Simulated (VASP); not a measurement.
# HgTe (F-43m) in VASP: single point with LDA

Aim: the single point of HgTe with LDA.

Everything below comes from runs of VASP 6.6.1. Logs are shortened: lines on timing, memory, paths and dates and some standing lists are left out, and cuts for length are marked.

### 1 The cell of the first run

The structure is cubic, space group F-43m (No. 216). Conventional cell: a = 6.435 Å, b = 6.435 Å, c = 6.435 Å, α = 90.00°, β = 90.00°, γ = 90.00°. Hg (site symmetry -43m) has 4 Te at 2.79 Å within 3.7 Å. Te (site symmetry -43m) has 4 Hg at 2.79 Å within 3.7 Å.

### 2 Single point, LDA

Input file INCAR:

```
SYSTEM = HgTe
PREC = Accurate
ENCUT = 500
EDIFF = 1E-6
ISMEAR = -1
SIGMA = 0.1
LREAL = .FALSE.
LASPH = .TRUE.
NELM = 120
ALGO = Normal
ISIF = 2
LWAVE = .FALSE.
LCHARG = .FALSE.
NBANDS = 16
GGA_COMPAT = .FALSE.
```

Input file KPOINTS:

```
regular mesh
0
G
  10 10 10
  0 0 0
```

Input file POSCAR:

```
HgTe
1.0
    0.0000000000      3.2175152222      3.2175152222
    3.2175152222      0.0000000000      3.2175152222
    3.2175152222      3.2175152222      0.0000000000
Hg Te
1 1
Direct
    0.0000000000      0.0000000000      0.0000000000
    0.7500000000      0.7500000000      0.7500000000
```

Potentials or basis: VASP PAW LDA potentials, release 64 (Hg, Te).

On the command line:

```
$ cat potpaw_LDA.64/Hg/POTCAR potpaw_LDA.64/Te/POTCAR > POTCAR
$ mpirun -np 1 vasp_std > vasp.out
```

OUTCAR:

```text
SYSTEM = HgTe
   PREC = Accurate
   ENCUT = 500
   EDIFF = 1E-6
   ISMEAR = -1
   LREAL = .FALSE.
   LASPH = .TRUE.
   NELM = 120
   ISIF = 2

 ion  position               nearest neighbor table
   1  0.000  0.000  0.000-   2 2.79   2 2.79   2 2.79   2 2.79
   2  0.750  0.750  0.750-   1 2.79   1 2.79   1 2.79   1 2.79

  LATTYP: Found a face centered cubic cell.
 ALAT       =     6.4350304444

  Lattice vectors:

 A1 = (   0.0000000000,   3.2175152222,   3.2175152222)
 A2 = (   3.2175152222,   0.0000000000,   3.2175152222)
 A3 = (   3.2175152222,   3.2175152222,   0.0000000000)

Analysis of symmetry for initial positions (statically):
=====================================================================
 Subroutine PRICEL returns:
 Original cell was already a primitive cell.

 Routine SETGRP: Setting up the symmetry group for a
 face centered cubic supercell.

 Subroutine GETGRP returns: Found 24 space group operations
 (whereof 24 operations were pure point group operations)
 out of a pool of 48 trial point group operations.

The static configuration has the point symmetry T_d .

Analysis of symmetry for dynamics (positions and initial velocities):
=====================================================================
 Subroutine PRICEL returns:
 Original cell was already a primitive cell.

 Routine SETGRP: Setting up the symmetry group for a
 face centered cubic supercell.

 Subroutine GETGRP returns: Found 24 space group operations
 (whereof 24 operations were pure point group operations)
 out of a pool of 48 trial point group operations.

The dynamic configuration has the point symmetry T_d .

 Subroutine INISYM returns: Found 24 space group operations
 (whereof 24 operations are pure point group operations),
 and found     1 'primitive' translations

----------------------------------------------------------------------------------------

                                     Primitive cell

  volume of cell :      66.6180

  direct lattice vectors                    reciprocal lattice vectors
     0.000000000  3.217515222  3.217515222    -0.155399420  0.155399420  0.155399420
     3.217515222  0.000000000  3.217515222     0.155399420 -0.155399420  0.155399420
     3.217515222  3.217515222  0.000000000     0.155399420  0.155399420 -0.155399420

  length of vectors
     4.550253664  4.550253664  4.550253664     0.269159691  0.269159691  0.269159691

  position of ions in fractional coordinates (direct lattice)
     0.000000000  0.000000000  0.000000000
     0.750000000  0.750000000  0.750000000

  ion indices of the primitive-cell ions
   primitive index   ion index
                 1           1
                 2           2

----------------------------------------------------------------------------------------

 KPOINTS: regular mesh

Automatic generation of k-mesh.
 Grid dimensions read from file:
 generate k-points for:   10   10   10

 Generating k-lattice:

  Cartesian coordinates                     Fractional coordinates (reciprocal lattice)
    -0.015539942  0.015539942  0.015539942     0.100000000  0.000000000  0.000000000
     0.015539942 -0.015539942  0.015539942     0.000000000  0.100000000  0.000000000
     0.015539942  0.015539942 -0.015539942     0.000000000  0.000000000  0.100000000

  Length of vectors
     0.026915969  0.026915969  0.026915969

  Shift w.r.t. Gamma in fractional coordinates (k-lattice)
     0.000000000  0.000000000  0.000000000

 Subroutine IBZKPT returns following result:
 ===========================================

 Found     47 irreducible k-points:

 Following reciprocal coordinates:
            Coordinates               Weight
  0.000000  0.000000  0.000000      1.000000
  0.100000  0.000000  0.000000      8.000000
  0.200000  0.000000  0.000000      8.000000
  0.300000  0.000000  0.000000      8.000000
  0.400000  0.000000  0.000000      8.000000
  0.500000  0.000000  0.000000      4.000000
[... 16 lines left out ...]
  0.300000  0.300000  0.000000      6.000000
  0.400000  0.300000  0.000000     24.000000
 [... further k-points ...]
   k-points           NKPTS =     47   k-points in BZ     NKDIM =     47   number of bands    NBANDS=     16
   number of dos      NEDOS =    301   number of ions     NIONS =      2
   total plane-waves  NPLWV =  46656
   dimension x,y,z NGX =    36 NGY =   36 NGZ =   36
   dimension x,y,z NGXF=    72 NGYF=   72 NGZF=   72
   ions per type =               1   1
   NGX,Y,Z   is equivalent  to a cutoff of  13.15, 13.15, 13.15 a.u.
   NGXF,Y,Z  is equivalent  to a cutoff of  26.31, 26.31, 26.31 a.u.
 SYSTEM =  HgTe
   PREC   = accura    normal or accurate (medium, high low for compatibility)
   ISTART =      0    job   : 0-new  1-cont  2-samecut
   ICHARG =      2    charge: 1-file 2-atom 10-const
   ISPIN  =      1    spin polarized calculation?
   LNONCOLLINEAR =      F non collinear calculations
   LSORBIT =      F    spin-orbit coupling
   LASPH  =      T    aspherical Exc in radial PAW
   ENCUT  =  500.0 eV  36.75 Ry    6.06 a.u.   8.30  8.30  8.30*2*pi/ulx,y,z
   NELM   =    120;   NELMIN=  2; NELMDL= -5     # of ELM steps
   EDIFF  = 0.1E-05   stopping-criterion for ELM
   LREAL  =      F    real-space projection
   EDIFFG = 0.1E-04   stopping-criterion for IOM
   NSW    =      0    number of steps for IOM
   IBRION =     -1    ionic relax: 0-MD 1-quasi-New 2-CG
   NFREE  =      0    steps in history (QN), initial steepest desc. (CG)
   ISIF   =      2    stress and relaxation
   ISYM   =      2    0-nonsym 1-usesym 2-fastsym
   POTIM  = 0.5000    time-step for ionic-motion
   TEBEG  =    0.0;   TEEND  =   0.0 temperature during run
   PSTRESS=    0.0 pullay stress
   NELECT =      18.0000    total number of electrons
   NUPDOWN=      -1.0000    fix difference up-down
   EMIN   =  10.00;   EMAX   =-10.00  energy-range for DOS
   EFERMI =   0.00;   METHOD = LEGACY
   ISMEAR =    -1;   SIGMA  =   0.10  broadening in eV -4-tet -1-fermi 0-gaus
   EFERMI_NEDOS =   21; number of points for ismear=-14 and -15
   IALGO  =     38    algorithm
   IMIX   =      4    mixing-type and parameters
     AMIX     =   0.40;   BMIX     =  1.00
     AMIX_MAG =   1.60;   BMIX_MAG =  1.00
  volume/ion in A,a.u.               =      33.31       224.78
  Fermi-wavevector in a.u.,A,eV,Ry     =   1.058364  2.000018 15.240353  1.120134
  Thomas-Fermi vector in A             =   2.193671
   LORBIT       =      0    0 simple, 1 ext, 2 COOP (PROOUT), +10 PAW based schemes
   GGA     = CA    functional components
   LHFCALC =     F    Hartree Fock is set to
   AEXX    =    0.0000 exact exchange contribution
   IVDW    =     0    specifies the selected vdW correction
   LEPSILON=     F    determine dielectric tensor
   LRPA    =     F    only Hartree local field effects (RPA)
 non-spin polarized calculation
  energy-cutoff  :      500.00
  volume of cell :       66.62
 maximum number of plane-waves:      1711
 NGX is ok and might be reduce to    36

 number of electron      18.0000000 magnetization

 Free energy of the ion-electron system (eV)
  ---------------------------------------------------
  ext. energy  EPLUGINS =         0.00000000
  ---------------------------------------------------
  free energy    TOTEN  =        -5.03863685 eV

  energy without entropy =       -5.03670902  energy(sigma->0) =       -5.03767293

 E-fermi :   3.2389     XC(G=0):  -9.1591

 val. band max:        3.0478487647   @ k =   0.0000   0.0000   0.0000
 cond. band min:       3.5423132571   @ k =   0.1000   0.0000   0.0000
 fundamental gap:      0.4944644924
 Fermi energy:         3.2388983621

 k-point     1 :       0.0000    0.0000    0.0000
  band No.  band energies     occupation
      1      -9.0913      2.00000
      2      -4.4063      2.00000
      3      -4.4063      2.00000
      4      -4.4063      2.00000
      5      -3.8567      2.00000
      6      -3.8567      2.00000
[... 8 lines left out ...]
     15      12.5799      0.00000
     16      12.5799      0.00000

 k-point     2 :       0.1000    0.0000    0.0000
  band No.  band energies     occupation
      1      -9.0396      2.00000
      2      -4.3918      2.00000
      3      -4.3918      2.00000
      4      -4.3900      2.00000
      5      -3.8584      2.00000
      6      -3.8584      2.00000
[... 8 lines left out ...]
     15      11.8412      0.00000
     16      11.8412      0.00000

 k-point     3 :       0.2000    0.0000    0.0000
  band No.  band energies     occupation
      1      -8.8999      2.00000
      2      -4.3554      2.00000
      3      -4.3554      2.00000
      4      -4.3217      2.00000
      5      -3.8601      2.00000
      6      -3.8601      2.00000
[... 8 lines left out ...]
     15      11.4435      0.00000
     16      11.4435      0.00000

 k-point     4 :       0.3000    0.0000    0.0000
  band No.  band energies     occupation
      1      -8.7174      2.00000
      2      -4.3153      2.00000
      3      -4.3153      2.00000
      4      -4.1514      2.00000
      5      -3.8546      2.00000
      6      -3.8546      2.00000
[... 8 lines left out ...]
     15      11.6388      0.00000
     16      11.6388      0.00000
[... 324 lines left out ...]
 k-point    22 :      -0.2000    0.2000    0.0000
  band No.  band energies     occupation
      1      -8.6540      2.00000
      2      -4.2944      2.00000
      3      -4.2783      2.00000
      4      -4.1399      2.00000
      5      -3.8816      2.00000
      6      -3.8207      2.00000
[... 8 lines left out ...]
     15      12.3680      0.00000
     16      12.6373      0.00000

 k-point    23 :       0.3000    0.3000    0.0000
  band No.  band energies     occupation
      1      -8.5885      2.00000
      2      -4.3058      2.00000
      3      -4.1924      2.00000
      4      -4.1924      2.00000
      5      -3.8613      2.00000
      6      -3.8148      2.00000
[... 8 lines left out ...]
     15      12.9759      0.00000
     16      13.9363      0.00000

 k-point    24 :       0.4000    0.3000    0.0000
  band No.  band energies     occupation
      1      -8.4633      2.00000
      2      -4.2604      2.00000
      3      -4.1471      2.00000
      4      -4.1212      2.00000
      5      -3.8088      2.00000
      6      -3.7656      2.00000
[... 8 lines left out ...]
     15      13.2457      0.00000
     16      14.3571      0.00000

 [... further k-points ...]

------------------------ aborting loop because EDIFF is reached ----------------------------------------

  FORCE on cell =-STRESS in cart. coord.  units (eV):
  Direction    XX          YY          ZZ          XY          YZ          ZX
  --------------------------------------------------------------------------------------
  -------------------------------------------------------------------------------------
  Total        0.1119859      0.1119859      0.1119859      0.0000000     -0.0000000      0.0000000
  in kB        2.6932835      2.6932835      2.6932835      0.0000000     -0.0000000      0.0000000
  external PRESSURE =       2.6932835 kB  Pullay stress =       0.0000000 kB

 VOLUME and BASIS-vectors are now :
 -----------------------------------------------------------------------------
  energy-cutoff  :      500.00
  volume of cell :       66.62
      direct lattice vectors                 reciprocal lattice vectors
     0.000000000  3.217515222  3.217515222    -0.155399420  0.155399420  0.155399420
     3.217515222  0.000000000  3.217515222     0.155399420 -0.155399420  0.155399420
     3.217515222  3.217515222  0.000000000     0.155399420  0.155399420 -0.155399420

 POSITION                                       TOTAL-FORCE (eV/Angst)
 -----------------------------------------------------------------------------------
      0.00000      0.00000      0.00000         0.000000      0.000000      0.000000
      4.82627      4.82627      4.82627        -0.000000     -0.000000     -0.000000
 -----------------------------------------------------------------------------------
    total drift:                               -0.000000     -0.000000      0.000000

  FREE ENERGIE OF THE ION-ELECTRON SYSTEM (eV)
  ---------------------------------------------------
  free  energy   TOTEN  =        -5.0386368507 eV

  energy  without entropy=       -5.0367090158  energy(sigma->0) =       -5.03767293
```

It took 61 s on 1 thread of Intel Xeon 8481C, shared host; peak memory 0.19 GiB.

Results:

| Quantity | Value |
| --- | --- |
| Free energy | -5.0386 eV |
| Pressure | 0.3 GPa |
| Band gap on the k mesh | zero (filled and empty bands touch) |

Caveat: semilocal functionals underestimate gaps, and a narrow one can read as zero; spin-orbit coupling is left out, which moves the levels of the heavy elements.

The gap in the log of VASP goes by the Fermi energy; the results here count the filled bands.